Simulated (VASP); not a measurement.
# NiO (P1) in VASP: notebook

The runs below take NiO through single point, with PBE+U.

All numbers are computed with VASP 6.6.1; they aren't measurements. Logs are shortened: lines on timing, memory, paths and dates and some standing lists are left out, and cuts for length are marked.

### Step 1. The cell of the first run

The typed cell holds 4 atoms: a = 2.960 Å, b = 2.948 Å, c = 4.205 Å, α = 90.44°, β = 89.07°, γ = 89.98°.

### Step 2. Single point, PBE+U, collinear spin, antiferromagnetic start

INCAR

```
PREC     = Accurate       # precision mode
ENCUT    = 600            # plane-wave cutoff, eV
EDIFF    = 1E-6           # SCF threshold, eV
ISMEAR   = -1             # smearing method
SIGMA    = 0.1            # smearing width, eV
LREAL    = F              # projectors in reciprocal space
LASPH    = T              # aspherical terms in the spheres
NELM     = 200            # most SCF steps
ALGO     = Normal         # electronic algorithm
ISIF     = 2              # what is computed and relaxed
LWAVE    = F              # write WAVECAR
LCHARG   = T              # write CHGCAR
ISPIN    = 2              # spin polarisation
MAGMOM   = 2 -2 0 0       # initial moments
LORBIT   = 11             # projections on sites
LMAXMIX  = 4              # l up to which the mixer works
LDAU     = T              # DFT+U
LDAUTYPE = 2            
LDAUL    = 2 -1           # shell
LDAUU    = 5.3 0          # U, eV
LDAUJ    = 0 0          
LDAUPRINT= 1            
GGA      = PE             # functional
LELF     = T              # ELF
LVHAR    = T            
NBANDS   = 28             # bands
GGA_COMPAT= F
```

KPOINTS

```
regular mesh
0
Gamma
  6 6 4
```

POSCAR

```
NiO
1.0
    2.0926370000      2.0933310000      0.0240120000
   -2.0841030000      2.0847960000     -0.0112730000
    0.0352840000      0.0127390000      4.2050720000
Ni O
2 2
Direct
    0.0095990000      0.9991890000      0.0006990000
    0.4968710000      0.5012770000      0.5025940000
    0.5122300000      0.5036580000      0.9918340000
    0.0151400000      0.9928560000      0.4857740000
```

Potentials or basis: VASP PAW PBE potentials, release 64 (Ni, O).

Run with:

```console
$ cat potpaw_PBE.64/Ni/POTCAR potpaw_PBE.64/O/POTCAR > POTCAR
$ mpirun -np 1 vasp_std > vasp.out
```

OUTCAR:

```text
PREC = Accurate
   ENCUT = 600
   EDIFF = 1E-6
   ISMEAR = -1
   LREAL = F
   LASPH = T
   NELM = 200
   ISIF = 2
   ISPIN = 2
   LORBIT = 11
   GGA = PE

 ion  position               nearest neighbor table
   1  0.010  0.999  0.001-   4 2.04   3 2.07   3 2.08   3 2.09   3 2.10   4 2.17   2 2.91   2 2.93
                             2 2.96   2 2.97   2 2.97   2 2.98   2 2.98   2 3.01
   2  0.497  0.501  0.503-   4 2.04   3 2.06   4 2.07   4 2.11   4 2.14   3 2.15   1 2.91   1 2.93
                             1 2.96   1 2.97   1 2.97   1 2.98   1 2.98   1 3.01
   3  0.512  0.504  0.992-   2 2.06   1 2.07   1 2.08   1 2.09   1 2.10   2 2.15
   4  0.015  0.993  0.486-   2 2.04   1 2.04   2 2.07   2 2.11   2 2.14   1 2.17

  LATTYP: Found a triclinic cell.
 ALAT       =     5.1032173343
 B/A-ratio  =     0.5800309101
 C/A-ratio  =     0.5776509514
 COS(alpha) =     0.0003009881
 COS(beta)  =     0.0064483898
 COS(gamma) =     0.5666931321

  Lattice vectors:

 A1 = (  -2.0573530000,  -2.0805920000,   4.1810600000)
 A2 = (  -2.0926370000,  -2.0933310000,  -0.0240120000)
 A3 = (   2.0841030000,  -2.0847960000,   0.0112730000)

Analysis of symmetry for initial positions (statically):
=====================================================================
 Subroutine PRICEL returns:
 Original cell was already a primitive cell.

 Routine SETGRP: Setting up the symmetry group for a
 triclinic supercell.

 Subroutine GETGRP returns: Found  1 space group operations
 (whereof  1 operations were pure point group operations)
 out of a pool of  2 trial point group operations.

The static configuration has the point symmetry C_1 .

Analysis of symmetry for dynamics (positions and initial velocities):
=====================================================================
 Subroutine PRICEL returns:
 Original cell was already a primitive cell.

 Routine SETGRP: Setting up the symmetry group for a
 triclinic supercell.

 Subroutine GETGRP returns: Found  1 space group operations
 (whereof  1 operations were pure point group operations)
 out of a pool of  2 trial point group operations.

The dynamic configuration has the point symmetry C_1 .

Analysis of structural, dynamic, and magnetic symmetry:
=====================================================================
 Subroutine PRICEL returns:
 Original cell was already a primitive cell.

 Routine SETGRP: Setting up the symmetry group for a
 triclinic supercell.

 Subroutine GETGRP returns: Found  1 space group operations
 (whereof  1 operations were pure point group operations)
 out of a pool of  2 trial point group operations.

The overall configuration has the point symmetry C_1 .

 Subroutine INISYM returns: Found  1 space group operations
 (whereof  1 operations are pure point group operations),
 and found     1 'primitive' translations

----------------------------------------------------------------------------------------

                                     Primitive cell

  volume of cell :      36.6882

  direct lattice vectors                    reciprocal lattice vectors
     2.092637000  2.093331000  0.024012000     0.238956122  0.238861937 -0.002728655
    -2.084103000  2.084796000 -0.011273000    -0.239922123  0.239827824  0.001286600
     0.035284000  0.012739000  4.205072000    -0.002007684 -0.000721028  0.237827087

  length of vectors
     2.960023795  2.947878348  4.205239324     0.337879415  0.339236887  0.237836654

  position of ions in fractional coordinates (direct lattice)
     0.009599000  0.999189000  0.000699000
     0.496871000  0.501277000  0.502594000
     0.512230000  0.503658000  0.991834000
     0.015140000  0.992856000  0.485774000

  ion indices of the primitive-cell ions
   primitive index   ion index
                 1           1
                 2           2
[... 104 lines left out ...]
   LHFCALC =     F    Hartree Fock is set to
   AEXX    =    0.0000 exact exchange contribution
   IVDW    =     0    specifies the selected vdW correction
   LEPSILON=     F    determine dielectric tensor
   LRPA    =     F    only Hartree local field effects (RPA)
 spin polarized calculation
  energy-cutoff  :      600.00
  volume of cell :       36.69
 maximum number of plane-waves:      1246
   NGX = 11   NGY = 11   NGZ = 17

 number of electron      31.9999997 magnetization       0.0000018

atom =   1  type =  1  l = 2

 onsite density matrix

spin component  1

  0.9812  0.0001 -0.0001  0.0000 -0.0000
  0.0001  0.9810  0.0001  0.0000 -0.0002
 -0.0001  0.0001  1.0317  0.0004 -0.0000
  0.0000  0.0000  0.0004  0.9810  0.0005
 -0.0000 -0.0002 -0.0000  0.0005  1.0331

spin component  2

  0.9792  0.0001  0.0016  0.0001 -0.0000
  0.0001  0.9791 -0.0006  0.0000  0.0027
  0.0016 -0.0006  0.1452 -0.0048  0.0000
  0.0001  0.0000 -0.0048  0.9790 -0.0049
 -0.0000  0.0027  0.0000 -0.0049  0.1484

 occupancies and eigenvectors

  o =  0.1452  v =  0.0000  0.0000  0.0000  0.0000  0.0000  0.0019 -0.0007 -1.0000 -0.0058  0.0007      0.0000  0.0000  0.0000  0.0000  0.0000  0.0000  0.0000  0.0000  0.0000  0.0000
  o =  0.1483  v =  0.0000  0.0000  0.0000  0.0000  0.0000 -0.0000  0.0033 -0.0006 -0.0059 -1.0000      0.0000  0.0000  0.0000  0.0000  0.0000  0.0000  0.0000  0.0000  0.0000  0.0000
  o =  0.9790  v =  0.0000  0.0000  0.0000  0.0000  0.0000 -0.5513  0.8332 -0.0014 -0.0436  0.0030      0.0000  0.0000  0.0000  0.0000  0.0000  0.0000  0.0000  0.0000  0.0000  0.0000
  o =  0.9790  v =  0.0000  0.0000  0.0000  0.0000  0.0000  0.1940  0.0772  0.0060 -0.9779  0.0060      0.0000  0.0000  0.0000  0.0000  0.0000  0.0000  0.0000  0.0000  0.0000  0.0000
  o =  0.9793  v =  0.0000  0.0000  0.0000  0.0000  0.0000  0.8115  0.5476 -0.0000  0.2042  0.0006      0.0000  0.0000  0.0000  0.0000  0.0000  0.0000  0.0000  0.0000  0.0000  0.0000
  o =  0.9810  v =  0.2954 -0.7554 -0.0026  0.5848 -0.0088  0.0000  0.0000  0.0000  0.0000  0.0000      0.0000  0.0000  0.0000  0.0000  0.0000  0.0000  0.0000  0.0000  0.0000  0.0000
  o =  0.9810  v = -0.3640  0.4770 -0.0077  0.8000 -0.0050  0.0000  0.0000  0.0000  0.0000  0.0000      0.0000  0.0000  0.0000  0.0000  0.0000  0.0000  0.0000  0.0000  0.0000  0.0000
  o =  0.9813  v =  0.8833  0.4492  0.0006  0.1341  0.0010  0.0000  0.0000  0.0000  0.0000  0.0000      0.0000  0.0000  0.0000  0.0000  0.0000  0.0000  0.0000  0.0000  0.0000  0.0000
  o =  1.0317  v =  0.0025 -0.0014 -0.9999 -0.0076 -0.0076  0.0000  0.0000  0.0000  0.0000  0.0000      0.0000  0.0000  0.0000  0.0000  0.0000  0.0000  0.0000  0.0000  0.0000  0.0000
  o =  1.0331  v = -0.0000 -0.0047 -0.0077  0.0090  0.9999  0.0000  0.0000  0.0000  0.0000  0.0000      0.0000  0.0000  0.0000  0.0000  0.0000  0.0000  0.0000  0.0000  0.0000  0.0000

atom =   2  type =  1  l = 2

 onsite density matrix

spin component  1

  0.9792  0.0002  0.0005  0.0001 -0.0002
  0.0002  0.9789 -0.0019  0.0000  0.0029
  0.0005 -0.0019  0.1442 -0.0016 -0.0008
  0.0001  0.0000 -0.0016  0.9790 -0.0089
 -0.0002  0.0029 -0.0008 -0.0089  0.1501

spin component  2

  0.9814  0.0001  0.0000  0.0001  0.0000
  0.0001  0.9809  0.0002  0.0000 -0.0003
  0.0000  0.0002  1.0313  0.0003 -0.0003
  0.0001  0.0000  0.0003  0.9811  0.0008
  0.0000 -0.0003 -0.0003  0.0008  1.0331

 occupancies and eigenvectors

  o =  0.1441  v =  0.0006 -0.0019 -0.9917 -0.0033 -0.1288  0.0000  0.0000  0.0000  0.0000  0.0000      0.0000  0.0000  0.0000  0.0000  0.0000  0.0000  0.0000  0.0000  0.0000  0.0000
  o =  0.1501  v = -0.0003  0.0038  0.1288 -0.0104 -0.9916  0.0000  0.0000  0.0000  0.0000  0.0000      0.0000  0.0000  0.0000  0.0000  0.0000  0.0000  0.0000  0.0000  0.0000  0.0000
  o =  0.9789  v = -0.4758  0.8640 -0.0026  0.1649  0.0013  0.0000  0.0000  0.0000  0.0000  0.0000      0.0000  0.0000  0.0000  0.0000  0.0000  0.0000  0.0000  0.0000  0.0000  0.0000
  o =  0.9791  v =  0.2859  0.3292  0.0012 -0.8998  0.0108  0.0000  0.0000  0.0000  0.0000  0.0000      0.0000  0.0000  0.0000  0.0000  0.0000  0.0000  0.0000  0.0000  0.0000  0.0000
  o =  0.9793  v = -0.8318 -0.3810  0.0012 -0.4037  0.0032  0.0000  0.0000  0.0000  0.0000  0.0000      0.0000  0.0000  0.0000  0.0000  0.0000  0.0000  0.0000  0.0000  0.0000  0.0000
  o =  0.9809  v =  0.0000  0.0000  0.0000  0.0000  0.0000 -0.2199  0.9754 -0.0046  0.0107  0.0051      0.0000  0.0000  0.0000  0.0000  0.0000  0.0000  0.0000  0.0000  0.0000  0.0000
  o =  0.9811  v =  0.0000  0.0000  0.0000  0.0000  0.0000  0.1708  0.0493  0.0062 -0.9839  0.0147      0.0000  0.0000  0.0000  0.0000  0.0000  0.0000  0.0000  0.0000  0.0000  0.0000
  o =  0.9814  v =  0.0000  0.0000  0.0000  0.0000  0.0000  0.9604  0.2146 -0.0025  0.1775 -0.0017      0.0000  0.0000  0.0000  0.0000  0.0000  0.0000  0.0000  0.0000  0.0000  0.0000
  o =  1.0313  v =  0.0000  0.0000  0.0000  0.0000  0.0000 -0.0004 -0.0039 -0.9890 -0.0087 -0.1475      0.0000  0.0000  0.0000  0.0000  0.0000  0.0000  0.0000  0.0000  0.0000  0.0000
  o =  1.0332  v =  0.0000  0.0000  0.0000  0.0000  0.0000  0.0002 -0.0060 -0.1476  0.0136  0.9889      0.0000  0.0000  0.0000  0.0000  0.0000  0.0000  0.0000  0.0000  0.0000  0.0000

 number of electron      31.9999997 magnetization      -0.0000001

 Free energy of the ion-electron system (eV)
  ---------------------------------------------------
  ext. energy  EPLUGINS =         0.00000000
  ---------------------------------------------------
  free energy    TOTEN  =       -20.53669496 eV

  energy without entropy =      -20.53669057  energy(sigma->0) =      -20.53669277

 E-fermi :   8.0606     XC(G=0): -12.6055

 val. band max:        6.9730167956   @ k =   0.5000  -0.0000   0.5000
 cond. band min:       9.1276119255   @ k =   0.0000   0.0000   0.5000
 fundamental gap:      2.1545951299
 Fermi energy:         8.0605589826

 spin component 1

 k-point     1 :       0.0000    0.0000    0.0000
  band No.  band energies     occupation
      1     -11.9691      1.00000
      2     -10.5550      1.00000
      3       1.2801      1.00000
      4       1.3370      1.00000
      5       1.6083      1.00000
      6       1.7218      1.00000
[... 1481 lines left out ...]
     27      29.6305      0.00000
     28      29.9045      0.00000

 [... further k-points ...]

------------------------ aborting loop because EDIFF is reached ----------------------------------------

  FORCE on cell =-STRESS in cart. coord.  units (eV):
  Direction    XX          YY          ZZ          XY          YZ          ZX
  --------------------------------------------------------------------------------------
  -------------------------------------------------------------------------------------
  Total        0.7610089      0.6116322      0.5422328     -0.0951294     -0.1138943     -0.3320057
  in kB       33.2333680     26.7100649     23.6793857     -4.1543167     -4.9737790    -14.4987376
  external PRESSURE =      27.8742728 kB  Pullay stress =       0.0000000 kB

 VOLUME and BASIS-vectors are now :
 -----------------------------------------------------------------------------
  energy-cutoff  :      600.00
  volume of cell :       36.69
      direct lattice vectors                 reciprocal lattice vectors
     2.092637000  2.093331000  0.024012000     0.238956122  0.238861937 -0.002728655
    -2.084103000  2.084796000 -0.011273000    -0.239922123  0.239827824  0.001286600
     0.035284000  0.012739000  4.205072000    -0.002007684 -0.000721028  0.237827087

 POSITION                                       TOTAL-FORCE (eV/Angst)
 -----------------------------------------------------------------------------------
     -2.06230      2.10321     -0.00809        -0.052238      0.037645     -0.246715
      0.01279      2.09158      2.11972         0.322649      0.143029     -0.277569
      0.05723      2.13493      4.17736         0.056478     -0.111716      0.116056
     -2.02039      2.10778      2.03189        -0.326889     -0.068958      0.408228
 -----------------------------------------------------------------------------------
    total drift:                               -0.000056     -0.000219     -0.000406

  FREE ENERGIE OF THE ION-ELECTRON SYSTEM (eV)
  ---------------------------------------------------
  free  energy   TOTEN  =       -20.5366949645 eV

  energy  without entropy=      -20.5366905677  energy(sigma->0) =      -20.53669277

 total charge

# of ion       s       p       d       tot
------------------------------------------
    1        0.343   0.422   8.212   8.977
    2        0.344   0.422   8.212   8.978
    3        1.545   3.480   0.000   5.024
    4        1.545   3.481   0.000   5.025
--------------------------------------------------
tot          3.776   7.804  16.424  28.005

 magnetization (x)

# of ion       s       p       d       tot
------------------------------------------
    1        0.015   0.017   1.775   1.807
    2       -0.015  -0.018  -1.774  -1.807
    3        0.007   0.058   0.000   0.065
    4       -0.007  -0.059   0.000  -0.066
--------------------------------------------------
tot          0.000  -0.001   0.001   0.000
```

It took 2.9 min on 1 thread of Oxide Virtual Turin-like, shared host; peak memory 0.22 GiB.

What came out:

| Item | Value |
| --- | --- |
| Free energy | -20.5367 eV |
| Pressure | 2.8 GPa |
| Largest force | 0.528 eV/Å |
| Band gap on the k mesh | 2.15 eV |
| Net moment | 0.00 μB per cell |
| Site moments | Ni +1.81, -1.81; O +0.07, -0.07 μB |
| Valence electrons inside the program's atomic spheres | Ni 8.98; O 5.02, 5.03 |

Forces on the atoms (eV/Å):
```
Ni  -0.052  0.038 -0.247
Ni   0.323  0.143 -0.278
O    0.056 -0.112  0.116
O   -0.327 -0.069  0.408
```

Levels at points of the mesh, in eV from the valence-band top:
Spin up:
```tsv
k point	band 13	band 14	band 15	band 16	band 17	band 18	band 19	band 20
(0.00, 0.00, 0.00)	-2.84	-1.57	-1.46	-1.39	2.18	2.41	2.60	7.07
(0.50, 0.00, 0.00)	-2.43	-2.08	-1.66	-0.21	2.61	4.30	8.03	8.24
(0.00, 0.50, 0.00)	-2.41	-2.06	-1.67	-0.21	2.61	4.29	8.04	8.24
(0.50, 0.50, 0.00)	-2.90	-2.87	-2.78	-2.68	2.50	2.72	6.79	7.33
(0.00, 0.00, 0.50)	-1.70	-1.67	-1.63	-1.61	2.17	2.73	6.20	6.93
(0.50, 0.00, 0.50)	-2.38	-2.15	-0.03	0.00	4.25	4.31	6.50	6.69
(0.00, 0.50, 0.50)	-2.37	-2.14	-0.04	-0.01	4.25	4.29	6.53	6.62
(0.50, 0.50, 0.50)	-2.87	-2.59	-2.56	-1.99	2.73	3.27	9.10	9.75
```
Spin down:
| k point | band 14 | band 15 | band 16 | band 17 | band 18 | band 19 |
| --- | --- | --- | --- | --- | --- | --- |
| (0.00, 0.00, 0.00) | -1.56 | -1.46 | -1.40 | 2.16 | 2.40 | 2.60 |
| (0.50, 0.00, 0.00) | -2.08 | -1.67 | -0.21 | 2.61 | 4.32 | 8.02 |
| (0.00, 0.50, 0.00) | -2.08 | -1.67 | -0.23 | 2.61 | 4.33 | 8.02 |
| (0.50, 0.50, 0.00) | -2.87 | -2.82 | -2.70 | 2.50 | 2.73 | 6.79 |
| (0.00, 0.00, 0.50) | -1.66 | -1.63 | -1.61 | 2.15 | 2.73 | 6.21 |
| (0.50, 0.00, 0.50) | -2.16 | -0.04 | 0.00 | 4.27 | 4.33 | 6.50 |
| (0.00, 0.50, 0.50) | -2.14 | -0.05 | -0.02 | 4.27 | 4.34 | 6.52 |
| (0.50, 0.50, 0.50) | -2.57 | -2.56 | -2.00 | 2.74 | 3.27 | 9.11 |

Eigenvalues of the final occupation matrices:
```csv
site,spin,trace,eigenvalues
site 1 d,1,5.01,0.98 0.98 0.98 1.03 1.03
site 1 d,2,3.23,0.15 0.15 0.98 0.98 0.98
site 2 d,1,3.23,0.14 0.15 0.98 0.98 0.98
site 2 d,2,5.01,0.98 0.98 0.98 1.03 1.03
```

A k mesh can miss the band edges. The state reached can hang on the start; a lower one may exist.

(Continued in part 2 of 2.)
